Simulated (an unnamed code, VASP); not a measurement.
**TlH5 in VASP and in the unnamed code**

```
Tl H
1.0
     3.01297    0.00000    0.00000
    -1.50648    2.60931    0.00000
     0.00000    0.00000    6.79444
Tl H
1 5
Direct
  0.00000 0.00000 0.53116
  0.50000 0.00000 0.11327
  0.00000 0.50000 0.11327
  0.50000 0.50000 0.11327
  0.00000 0.00000 0.80113
  0.00000 0.00000 0.12210
```

Alike in both runs: functional PBE; k mesh 6 × 6 × 4; occupations gaussian, width 0.1 eV; no spin polarisation.

The unnamed code relaxed the structure, and its values are those at the end. VASP's run is a single point on that final structure, the one shown.

```csv
,VASP,unnamed code
version,VASP 6.6.1,unnamed code
potentials or method,"VASP PAW PBE potentials, release 64 (Tl_d, H)","scalar-relativistic, plane waves, PAW"
plane-wave cutoff (eV),520,420
valence electrons in the cell,18,18
```

|  | VASP | unnamed code | unnamed code less VASP |
| --- | --- | --- | --- |
| gap on the k mesh at the Fermi level (eV) | none | none | - |
| pressure (GPa) | -0.2 | 0.0 | +0.18 |

A gap of «none» marks a metal or a gap that the smearing closes.

The k mesh is coarse, so the values compare programs but aren't converged. Spin-orbit coupling is off throughout.

Run times:

- unnamed code: 15 s of wall time on 1 thread of an Intel Xeon Platinum 8375C (Ice Lake), started by `dft run input.yaml --threads 1 --pin off --max-ram 2560MiB --backend cpu --events-out ev --progress --plain --runs-dir out`.

Each time is that of a single run on a host shared with other jobs, which can slow it. The unnamed code's time covers its whole relaxation, of 9 steps. The unnamed code was a development build. These times show the scale of the cost.
